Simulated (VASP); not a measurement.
# Sb (P6_3/mmc) in VASP: further runs

Runs on Sb. Level: PBE. Tasks: relaxation of shape and atoms at fixed volume, single point.

Everything below comes from runs of VASP 6.6.1. Logs are shortened: lines on timing, memory, paths and dates and some standing lists are left out, and cuts for length are marked.

### 1 The cell of the first run

The structure is hexagonal, space group P6_3/mmc (No. 194). The conventional cell has a = 3.262 Å, b = 3.262 Å, c = 5.001 Å, α = 90.00°, β = 90.00°, γ = 120.00°. Sb (site symmetry -6m2) has 12 Sb at 3.13 to 3.26 Å within 4.1 Å.

This isn't the form of Sb at room conditions, which is rhombohedral.

### 2 Relaxation of shape and atoms at fixed volume, PBE

INCAR reads:

```
SYSTEM = Sb
ALGO = Normal
EDIFF = 1E-7
EDIFFG = -0.005
ENCUT = 500
GGA = PE
GGA_COMPAT = .FALSE.
IBRION = 2
ISIF = 4
ISMEAR = -1
LASPH = .TRUE.
LCHARG = .FALSE.
LREAL = .FALSE.
LWAVE = .FALSE.
NELM = 120
NELMIN = 4
NSW = 50
PREC = Accurate
SIGMA = 0.05
```

KPOINTS reads:

```
k-points
0
G
  13 13 7
  0 0 0
```

POSCAR reads:

```
Sb
1.0
    3.2621353334      0.0000000000      0.0000000000
   -1.6310676667      2.8250920693      0.0000000000
    0.0000000000      0.0000000000      5.0005746065
Sb
2
Direct
    0.3333333333      0.6666666667      0.2500000000
    0.6666666667      0.3333333333      0.7500000000
```

Potentials or basis: VASP PAW PBE potentials, release 64 (Sb).

Command:

```sh
$ cat potpaw_PBE.64/Sb/POTCAR > POTCAR
$ mpirun -np 1 vasp_std > vasp.out
```

OUTCAR:

```text
SYSTEM = Sb
   EDIFF = 1E-7
   EDIFFG = -0.005
   ENCUT = 500
   GGA = PE
   IBRION = 2
   ISIF = 4
   ISMEAR = -1
   LASPH = .TRUE.
   LREAL = .FALSE.
   NELM = 120
   NELMIN = 4
   NSW = 50
   PREC = Accurate

 ion  position               nearest neighbor table
   1  0.333  0.667  0.250-   2 3.13   2 3.13   2 3.13   2 3.13   2 3.13   2 3.13
   2  0.667  0.333  0.750-   1 3.13   1 3.13   1 3.13   1 3.13   1 3.13   1 3.13

  LATTYP: Found a hexagonal cell.
 ALAT       =     3.2621353334
 C/A-ratio  =     1.5329145162

  Lattice vectors:

 A1 = (   3.2621353334,   0.0000000000,   0.0000000000)
 A2 = (  -1.6310676667,   2.8250920693,   0.0000000000)
 A3 = (   0.0000000000,   0.0000000000,   5.0005746065)

Analysis of symmetry for initial positions (statically):
=====================================================================
 Subroutine PRICEL returns:
 Original cell was already a primitive cell.

 Routine SETGRP: Setting up the symmetry group for a
 hexagonal supercell.

 Subroutine GETGRP returns: Found 24 space group operations
 (whereof 12 operations were pure point group operations)
 out of a pool of 24 trial point group operations.

The static configuration has the point symmetry D_3d.
 The point group associated with its full space group is D_6h.

Analysis of symmetry for dynamics (positions and initial velocities):
=====================================================================
 Subroutine PRICEL returns:
 Original cell was already a primitive cell.

 Routine SETGRP: Setting up the symmetry group for a
 hexagonal supercell.

 Subroutine GETGRP returns: Found 24 space group operations
 (whereof 12 operations were pure point group operations)
 out of a pool of 24 trial point group operations.

The dynamic configuration has the point symmetry D_3d.
 The point group associated with its full space group is D_6h.

 Subroutine INISYM returns: Found 24 space group operations
 (whereof 12 operations are pure point group operations),
 and found     1 'primitive' translations

----------------------------------------------------------------------------------------

                                     Primitive cell

  volume of cell :      46.0845

  direct lattice vectors                    reciprocal lattice vectors
     3.262135333  0.000000000  0.000000000     0.306547674  0.176985382  0.000000000
    -1.631067667  2.825092069  0.000000000     0.000000000  0.353970765  0.000000000
     0.000000000  0.000000000  5.000574606     0.000000000  0.000000000  0.199977018

  length of vectors
     3.262135333  3.262135333  5.000574606     0.353970765  0.353970765  0.199977018

  position of ions in fractional coordinates (direct lattice)
     0.333333333  0.666666667  0.250000000
     0.666666667  0.333333333  0.750000000

  ion indices of the primitive-cell ions
   primitive index   ion index
                 1           1
                 2           2

----------------------------------------------------------------------------------------

 KPOINTS: k-points

Automatic generation of k-mesh.
 Grid dimensions read from file:
 generate k-points for:   13   13    7

 Generating k-lattice:

  Cartesian coordinates                     Fractional coordinates (reciprocal lattice)
     0.023580590  0.013614260  0.000000000     0.076923077  0.000000000  0.000000000
     0.000000000  0.027228520  0.000000000     0.000000000  0.076923077  0.000000000
     0.000000000  0.000000000  0.028568145     0.000000000  0.000000000  0.142857143

  Length of vectors
     0.027228520  0.027228520  0.028568145

  Shift w.r.t. Gamma in fractional coordinates (k-lattice)
     0.000000000  0.000000000  0.000000000

 Subroutine IBZKPT returns following result:
 ===========================================

 Found     84 irreducible k-points:

 Following reciprocal coordinates:
            Coordinates               Weight
  0.000000  0.000000  0.000000      1.000000
  0.076923  0.000000  0.000000      6.000000
  0.153846  0.000000  0.000000      6.000000
  0.230769 -0.000000  0.000000      6.000000
  0.307692  0.000000  0.000000      6.000000
  0.384615  0.000000  0.000000      6.000000
[... 16 lines left out ...]
  0.076923  0.000000  0.142857     12.000000
  0.153846  0.000000  0.142857     12.000000
 [... further k-points ...]
   k-points           NKPTS =     84   k-points in BZ     NKDIM =     84   number of bands    NBANDS=      9
   number of dos      NEDOS =    301   number of ions     NIONS =      2
   total plane-waves  NPLWV =  20736
   dimension x,y,z NGX =    24 NGY =   24 NGZ =   36
   dimension x,y,z NGXF=    48 NGYF=   48 NGZF=   72
   ions per type =               2
   NGX,Y,Z   is equivalent  to a cutoff of  12.23, 12.23, 11.97 a.u.
   NGXF,Y,Z  is equivalent  to a cutoff of  24.46, 24.46, 23.94 a.u.
 SYSTEM =  Sb
   PREC   = accura    normal or accurate (medium, high low for compatibility)
   ISTART =      0    job   : 0-new  1-cont  2-samecut
   ICHARG =      2    charge: 1-file 2-atom 10-const
   ISPIN  =      1    spin polarized calculation?
   LNONCOLLINEAR =      F non collinear calculations
   LSORBIT =      F    spin-orbit coupling
   LASPH  =      T    aspherical Exc in radial PAW
   ENCUT  =  500.0 eV  36.75 Ry    6.06 a.u.   5.95  5.95  9.12*2*pi/ulx,y,z
   NELM   =    120;   NELMIN=  4; NELMDL= -5     # of ELM steps
   EDIFF  = 0.1E-06   stopping-criterion for ELM
   LREAL  =      F    real-space projection
   EDIFFG = -.5E-02   stopping-criterion for IOM
   NSW    =     50    number of steps for IOM
   IBRION =      2    ionic relax: 0-MD 1-quasi-New 2-CG
   NFREE  =      1    steps in history (QN), initial steepest desc. (CG)
   ISIF   =      4    stress and relaxation
   ISYM   =      2    0-nonsym 1-usesym 2-fastsym
   POTIM  = 0.5000    time-step for ionic-motion
   TEBEG  =    0.0;   TEEND  =   0.0 temperature during run
   PSTRESS=    0.0 pullay stress
   NELECT =      10.0000    total number of electrons
   NUPDOWN=      -1.0000    fix difference up-down
   EMIN   =  10.00;   EMAX   =-10.00  energy-range for DOS
   EFERMI =   0.00;   METHOD = LEGACY
   ISMEAR =    -1;   SIGMA  =   0.05  broadening in eV -4-tet -1-fermi 0-gaus
   EFERMI_NEDOS =   21; number of points for ismear=-14 and -15
   IALGO  =     38    algorithm
   IMIX   =      4    mixing-type and parameters
     AMIX     =   0.40;   BMIX     =  1.00
     AMIX_MAG =   1.60;   BMIX_MAG =  1.00
  volume/ion in A,a.u.               =      23.04       155.50
  Fermi-wavevector in a.u.,A,eV,Ry     =   0.983762  1.859040 13.167548  0.967787
  Thomas-Fermi vector in A             =   2.114944
   LORBIT       =      0    0 simple, 1 ext, 2 COOP (PROOUT), +10 PAW based schemes
   GGA     = PE    functional components
   LHFCALC =     F    Hartree Fock is set to
   AEXX    =    0.0000 exact exchange contribution
   IVDW    =     0    specifies the selected vdW correction
   LEPSILON=     F    determine dielectric tensor
   LRPA    =     F    only Hartree local field effects (RPA)
 conjugate gradient relaxation of ions
 non-spin polarized calculation
  energy-cutoff  :      500.00
  volume of cell :       46.08
 maximum number of plane-waves:      1183
 NGX is ok and might be reduce to    24

--------------------------------------- Ionic step        1  -------------------------------------------

 number of electron      10.0000001 magnetization

 Free energy of the ion-electron system (eV)
  ---------------------------------------------------
  ext. energy  EPLUGINS =         0.00000000
  ---------------------------------------------------
  free energy    TOTEN  =        -7.38696318 eV

  energy without entropy =       -7.37921746  energy(sigma->0) =       -7.38309032

------------------------ aborting loop because EDIFF is reached ----------------------------------------

  FORCE on cell =-STRESS in cart. coord.  units (eV):
  Direction    XX          YY          ZZ          XY          YZ          ZX
  --------------------------------------------------------------------------------------
  -------------------------------------------------------------------------------------
  Total        4.2700713      4.2700713      4.5189793      0.0000000      0.0000000      0.0000000
  in kB      148.4537661    148.4537661    157.1073282      0.0000000      0.0000000      0.0000000
  external PRESSURE =     151.3382868 kB  Pullay stress =       0.0000000 kB

 VOLUME and BASIS-vectors are now :
 -----------------------------------------------------------------------------
  energy-cutoff  :      500.00
  volume of cell :       46.08
      direct lattice vectors                 reciprocal lattice vectors
     3.262135333  0.000000000  0.000000000     0.306547674  0.176985382  0.000000000
    -1.631067667  2.825092069  0.000000000     0.000000000  0.353970765  0.000000000
     0.000000000  0.000000000  5.000574606     0.000000000  0.000000000  0.199977018
[... 37 lines left out ...]
 POSITION                                       TOTAL-FORCE (eV/Angst)
 -----------------------------------------------------------------------------------
     -0.00000      1.87963      1.25515        -0.000000     -0.000000      0.000000
      1.62781      0.93982      3.76546         0.000000      0.000000     -0.000000
 -----------------------------------------------------------------------------------
    total drift:                               -0.000000      0.000000      0.000000

  FREE ENERGIE OF THE ION-ELECTRON SYSTEM (eV)
  ---------------------------------------------------
  free  energy   TOTEN  =        -7.3875161970 eV

  energy  without entropy=       -7.3794438270  energy(sigma->0) =       -7.38348001

--------------------------------------- Ionic step        3  -------------------------------------------

 number of electron      10.0000001 magnetization

 Free energy of the ion-electron system (eV)
  ---------------------------------------------------
  ext. energy  EPLUGINS =         0.00000000
  ---------------------------------------------------
  free energy    TOTEN  =        -7.38752721 eV

  energy without entropy =       -7.37936686  energy(sigma->0) =       -7.38344703

 E-fermi :  10.7300     XC(G=0): -10.9260

 val. band max:       10.6719885069   @ k =   0.4615   0.0769   0.4286
 cond. band min:      10.7675411761   @ k =   0.4615  -0.0000   0.1429
 fundamental gap:      0.0955526692
 Fermi energy:        10.7299593185

 k-point     1 :       0.0000    0.0000    0.0000
  band No.  band energies     occupation
      1      -3.5618      2.00000
      2       1.7945      2.00000
      3       3.9612      2.00000
      4      14.3089      0.00000
      5      14.3089      0.00000
      6      16.4837      0.00000
      7      16.4837      0.00000
      8      18.3645      0.00000
      9      18.3748      0.00000

 k-point     2 :       0.0769    0.0000    0.0000
  band No.  band energies     occupation
      1      -3.4467      2.00000
      2       1.8951      2.00000
      3       4.0822      2.00000
      4      13.0890      0.00000
      5      13.8189      0.00000
      6      15.9284      0.00000
      7      16.7629      0.00000
      8      17.9982      0.00000
      9      18.8955      0.00000
[... 253 lines left out ...]
 k-point    24 :       0.1538    0.0000    0.1429
  band No.  band energies     occupation
      1      -2.9748      2.00000
      2       1.3148      2.00000
      3       5.5582      2.00000
      4      11.0583      0.00281
      5      13.0492      0.00000
      6      14.3001      0.00000
      7      16.2514      0.00000
      8      16.4914      0.00000
      9      17.8356      0.00000

 [... further k-points ...]

------------------------ aborting loop because EDIFF is reached ----------------------------------------

  FORCE on cell =-STRESS in cart. coord.  units (eV):
  Direction    XX          YY          ZZ          XY          YZ          ZX
  --------------------------------------------------------------------------------------
  -------------------------------------------------------------------------------------
  Total        4.3451488      4.3451488      4.3474646      0.0000000      0.0000000      0.0000000
  in kB      151.0639170    151.0639170    151.1444280      0.0000000      0.0000000      0.0000000
  external PRESSURE =     151.0907540 kB  Pullay stress =       0.0000000 kB

 VOLUME and BASIS-vectors are now :
 -----------------------------------------------------------------------------
  energy-cutoff  :      500.00
  volume of cell :       46.08
      direct lattice vectors                 reciprocal lattice vectors
     3.254591576  0.000000000  0.000000000     0.307258216  0.177395613 -0.000000000
    -1.627295788  2.818558984  0.000000000     0.000000000  0.354791227  0.000000000
     0.000000000  0.000000000  5.023782950     0.000000000 -0.000000000  0.199053186

 POSITION                                       TOTAL-FORCE (eV/Angst)
 -----------------------------------------------------------------------------------
     -0.00000      1.87904      1.25595        -0.000000      0.000000     -0.000000
      1.62730      0.93952      3.76784         0.000000     -0.000000      0.000000
 -----------------------------------------------------------------------------------
    total drift:                               -0.000000      0.000000      0.000000

  FREE ENERGIE OF THE ION-ELECTRON SYSTEM (eV)
  ---------------------------------------------------
  free  energy   TOTEN  =        -7.3875272058 eV

  energy  without entropy=       -7.3793668566  energy(sigma->0) =       -7.38344703

 reached required accuracy - stopping structural energy minimisation
```

It took 33 s on 1 thread of Intel Xeon 8481C, shared host; peak memory 0.17 GiB.

Results:

* Free energy: -7.3875 eV
* Energy gained by relaxing: 0.3 meV/atom
* Ionic steps: 3
* Pressure after relaxing: 15.1 GPa
* Band gap on the k mesh: zero (bands 5 and 6 overlap by 7.67 eV)

Step by step:
```tsv
step	energy change (eV)	largest force (eV/Å)	pressure (GPa)	volume (Å³)
1	0.0000	0.0000	15.13	46.08
2	-0.0006	0.0000	15.11	46.08
3	-0.0006	0.0000	15.11	46.08
```

Final structure:
```yaml
crystal:
  lattice:
    - [3.25459, 0.00000, 0.00000]
    - [-1.62730, 2.81856, 0.00000]
    - [0.00000, 0.00000, 5.02378]
  atoms:
    - { symbol: Sb, position: [0.33333, 0.66667, 0.25000] }
    - { symbol: Sb, position: [0.66667, 0.33333, 0.75000] }
```

Caveat: spin-orbit coupling is left out, which moves the levels of the heavy elements.

### 3 Single point, PBE (12.34 Å³/atom)

This run uses another cell than the first one, of 12.34 Å³/atom.

INCAR reads:

```
SYSTEM = Sb
PREC     = Accurate       ! precision mode
ENCUT    = 500            ! plane-wave cutoff, eV
EDIFF    = 1E-6           ! SCF threshold, eV
ISMEAR   = -1             ! smearing method
SIGMA    = 0.05           ! smearing width, eV
LREAL    = .False.        ! projectors in reciprocal space
LASPH    = .True.         ! aspherical terms in the spheres
NELM     = 120            ! most SCF steps
ALGO     = Normal         ! electronic algorithm
ISIF     = 2              ! what is computed and relaxed
LWAVE    = .False.        ! write WAVECAR
LCHARG   = .True.         ! write CHGCAR
GGA      = PE             ! functional
LELF     = .True.         ! ELF
LVHAR    = .True.       
NBANDS   = 12             ! bands
GGA_COMPAT= .False.
```

KPOINTS reads:

```
Automatic mesh
0
Gamma
  13 13 7
  0 0 0
```

POSCAR reads:

```
Sb
1.0
    2.6128831548      0.0000000000      0.0000000000
   -1.3064415774      2.2628231892      0.0000000000
    0.0000000000      0.0000000000      4.1755828906
Sb
2
Direct
    0.3333333333      0.6666666667      0.2500000000
    0.6666666667      0.3333333333      0.7500000000
```

Potentials or basis: VASP PAW PBE potentials, release 64 (Sb).

Command:

```sh
$ cat potpaw_PBE.64/Sb/POTCAR > POTCAR
$ mpirun -np 1 vasp_std > vasp.out
```

It took 21 s on 1 thread of Intel Xeon 8481C, shared host; peak memory 0.15 GiB.

The run converged. Its results:

```
Free energy            : 5.7588 eV
Pressure               : 307.4 GPa
Band gap on the k mesh : zero (bands 5 and 6 overlap by 14.20 eV)
```

Levels at points of the mesh, in eV from the Fermi level:
| k point | band 2 | band 3 | band 4 | band 5 | band 6 | band 7 | band 8 | band 9 |
| --- | --- | --- | --- | --- | --- | --- | --- | --- |
| (0.00, 0.00, 0.00) | -12.91 | -11.84 | 7.46 | 7.46 | 7.61 | 9.37 | 9.75 | 9.75 |

Caveat: the cell stands under pressure; spin-orbit coupling is left out, which moves the levels of the heavy elements.

### 4 Relaxation of shape and atoms at fixed volume, PBE

This run uses another cell than the first one, of 18.65 Å³/atom.

INCAR reads:

```
PREC = Accurate
ENCUT = 500
EDIFF = 1E-7
ISMEAR = -1
SIGMA = 0.05
LREAL = F
LASPH = T
NELM = 120
ALGO = Normal
ISIF = 4
LWAVE = F
LCHARG = F
GGA = PE
IBRION = 2
NSW = 50
EDIFFG = -0.005
GGA_COMPAT = F
NELMIN = 4
```

KPOINTS reads:

```
Automatic mesh
0
Gamma
  13 13 7
```

POSCAR reads:

```
Sb
1.0
    3.0402678699      0.0000000000      0.0000000000
   -1.5201339350      2.6329492096      0.0000000000
    0.0000000000      0.0000000000      4.6604707511
Sb
2
Direct
    0.3333333333      0.6666666667      0.2500000000
    0.6666666667      0.3333333333      0.7500000000
```

Command:

```sh
$ cat potpaw_PBE.64/Sb/POTCAR > POTCAR
$ mpirun -np 1 vasp_std > vasp.out
```

It took 44 s on 1 thread of Intel Xeon 8481C, shared host; peak memory 0.17 GiB.

Results (log left out):

- Free energy: -5.6320 eV
- Energy gained by relaxing: 2.1 meV/atom
- Ionic steps: 3
- Pressure after relaxing: 55.7 GPa
- Band gap on the k mesh: zero (bands 5 and 6 overlap by 10.01 eV)

Step by step:
```tsv
step	energy change (eV)	largest force (eV/Å)	pressure (GPa)	volume (Å³)
1	0.0000	0.0000	55.83	37.31
2	-0.0042	0.0000	55.63	37.31
3	-0.0043	0.0000	55.65	37.31
```

Final structure:
```yaml
crystal:
  lattice:
    - [3.02290, 0.00000, 0.00000]
    - [-1.51145, 2.61791, 0.00000]
    - [0.00000, 0.00000, 4.71419]
  atoms:
    - { symbol: Sb, position: [0.33333, 0.66667, 0.25000] }
    - { symbol: Sb, position: [0.66667, 0.33333, 0.75000] }
```

Levels at points of the mesh, in eV from the Fermi level:
```
           k point  band 1  band 2  band 3  band 4  band 5  band 6  band 7  band 8  band 9
(0.00, 0.00, 0.00)  -16.53   -9.67   -8.49    4.71    4.71    7.20    7.20    8.66    8.73
```

Caveat: spin-orbit coupling is left out, which moves the levels of the heavy elements.

### 5 Overview

| task | cell | gap on the mesh (eV) | pressure (GPa) |
| --- | --- | --- | --- |
| relaxation of shape and atoms at fixed volume | relaxed from a = 3.262, b = 3.262, c = 5.001 Å, angles 90.0, 90.0, 120.0°, 2 atoms | none | 15.1 |
| single point | a = 2.613, b = 2.613, c = 4.176 Å, angles 90.0, 90.0, 120.0°, 2 atoms | none | 307.4 |
| relaxation of shape and atoms at fixed volume | relaxed from a = 3.040, b = 3.040, c = 4.660 Å, angles 90.0, 90.0, 120.0°, 2 atoms | none | 55.7 |

Alike in all rows: level PBE; potentials or basis VASP PAW PBE potentials, release 64 (Sb); no spin polarisation; k mesh 13 × 13 × 7; cutoff (eV) 500; smearing fermi-dirac 0.05 eV.

Caveats: spin-orbit coupling is left out, which moves the levels of the heavy elements; the cell stands under pressure (at least some runs).

Absolute energies hang on the potentials; compare differences alone.

The gap in the log of VASP goes by the Fermi energy; the results here count the filled bands.